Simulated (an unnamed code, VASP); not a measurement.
# FeCo3: VASP beside the unnamed code

```
CELL_PARAMETERS angstrom
2.49300 0.00000 0.00000
-1.24650 2.15901 0.00000
0.00000 0.00000 8.23619
ATOMIC_POSITIONS crystal
Fe 0.33333 0.66667 0.00000
Co 0.33333 0.66667 0.50000
Co 0.66667 0.33333 0.25549
Co 0.66667 0.33333 0.74451
```

Alike in both runs: functional PBE; k mesh 12 × 12 × 2; occupations gaussian, width 0.1 eV; collinear spin.

The unnamed code relaxed the structure, and its values are those at the end. VASP's run is a single point on that final structure, the one shown.

```csv
,VASP,unnamed code
version,VASP 6.6.1,unnamed code
potentials or method,"VASP PAW PBE potentials, release 64 (Fe, Co), cutoff 520 eV","scalar-relativistic, plane waves, PAW"
valence electrons in the cell,35,67
```

The unnamed code gave:

* gap on the k mesh at the Fermi level (eV): none
* pressure (GPa): 0.1
* rms of the force components (eV/Å): 0.000
* net moment per atom (μB): 1.81
* size of the moment on the site where the two differ most (μB): 1.71

Q: What did VASP give for the same quantities?

A: gap on the k mesh at the Fermi level (eV): none; pressure (GPa): -0.4; rms of the force components (eV/Å): 0.007; net moment per atom (μB): 1.81; size of the moment on the site where the two differ most (μB): 1.64.

Site moments also hang on the region over which each program counts them. A gap of «none» marks a metal or a gap that the smearing closes. With one functional, cell and mesh, what is left measures potentials, basis and numerics. VASP's potentials hold 35 valence electrons a cell and the unnamed code's 67, so a difference there can come from the potentials and not from the codes.

The k mesh is coarse, so the values compare programs but aren't converged.

Run times:

- unnamed code: 50 s of wall time on 4 threads of an Intel Xeon at 2.7 GHz, started by `dft run input.yaml --threads 4 --pin off --max-ram 8192MiB --backend cpu --events-out ev --progress --plain --runs-dir out`.

Each run was timed once on a host shared with other jobs, which can slow it. The unnamed code's time covers its whole relaxation, of 5 steps. The unnamed code was a development build. These times show the scale of the cost.
